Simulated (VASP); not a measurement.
Here is a VASP 6.6.1 calculation.

The input INCAR:

```
SYSTEM = LaGaO3
PREC = Accurate
ENCUT = 600
EDIFF = 1E-6
ISMEAR = 0
SIGMA = 0.02
LREAL = .FALSE.
LASPH = .TRUE.
NELM = 200
ALGO = Normal
ISIF = 2
LWAVE = .FALSE.
LCHARG = .FALSE.
NBANDS = 29
GGA_COMPAT = .FALSE.
LMAXMIX = 6
```

Contents of KPOINTS:

```
Automatic mesh
0
G
  6 6 6
  0 0 0
```

File POSCAR:

```
LaGaO3
1.0
    3.8282992948      0.0000000000      0.0000000000
    0.0000000000      3.8282992948      0.0000000000
    0.0000000000      0.0000000000      3.8282992948
La Ga O
1 1 3
Direct
    0.0000000000      0.0000000000      0.0000000000
    0.5000000000      0.5000000000      0.5000000000
    0.5000000000      0.5000000000      0.0000000000
    0.0000000000      0.5000000000      0.5000000000
    0.5000000000      0.0000000000      0.5000000000
```

Potentials or basis: VASP PAW LDA potentials, release 64 (La, Ga_d, O).

Command:

```console
$ cat potpaw_LDA.64/La/POTCAR potpaw_LDA.64/Ga_d/POTCAR potpaw_LDA.64/O/POTCAR > POTCAR
$ mpirun -np 1 vasp_std > vasp.out
```

Q: Predict the band gap on the k mesh.

A: 3.35 eV (least direct gap 3.61 eV).

Q: What does it give for the pressure?

A: 0.8 GPa.

Caveat: spin-orbit coupling is left out, which moves the levels of the heavy elements. A k mesh can miss the band edges.

Cost: the LDA single point behind this (5 atoms in its input) took 33 s on one MPI rank of Intel Xeon 8481C. The host was shared, so the time is rough.
